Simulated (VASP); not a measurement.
Runs of VASP 6.6.1 on GaAs. The structure is that of space group F-43m (No. 216), or close to it. The cells are those of the table. 

| task | cell | k mesh | smearing | gap on the mesh (eV) | pressure (GPa) |
| --- | --- | --- | --- | --- | --- |
| single point | a = 4.063 Å, angles 60.0°, 2 atoms | 12 × 12 × 12 | gaussian 0.02 eV | 0.16 | 0.1 |
| relaxation of cell and atoms | relaxed from a = 3.997 Å, angles 60.0°, 2 atoms | 12 × 12 × 12 | gaussian 0.02 eV | 0.15 | 0.0 |
| single point | a = 3.997 Å, angles 60.0°, 2 atoms | 6 × 6 × 6 | gaussian 0.1 eV | (a) | 3.5 |
| single point | a = 4.063 Å, angles 60.0°, 2 atoms | 10 × 10 × 10 | gaussian 0.01 eV | 0.16 | 0.1 |

Alike in all rows: level PBE; potentials or basis VASP PAW PBE potentials, release 64 (Ga_d, As); no spin polarisation; cutoff (eV) 500.

Q: Estimate the missing entries.

A: (a) 0.52.

Caveats: semilocal functionals underestimate gaps, and a narrow one can read as zero; the cell stands under pressure (at least some runs).

A k mesh can miss the band edges, and the runs leave out spin-orbit coupling on As, Ga.

Wall time of the runs with 2 atoms in the input: PBE single point (3 runs), 12 to 48 s each; PBE cell relaxation, 90 s. They ran on one MPI rank of various AMD EPYC and Intel Xeon processors. Launch command: `mpirun -np 1 vasp_std > vasp.out`. Each time covers all that its run computed. The hosts were shared with other jobs, which can slow a run.
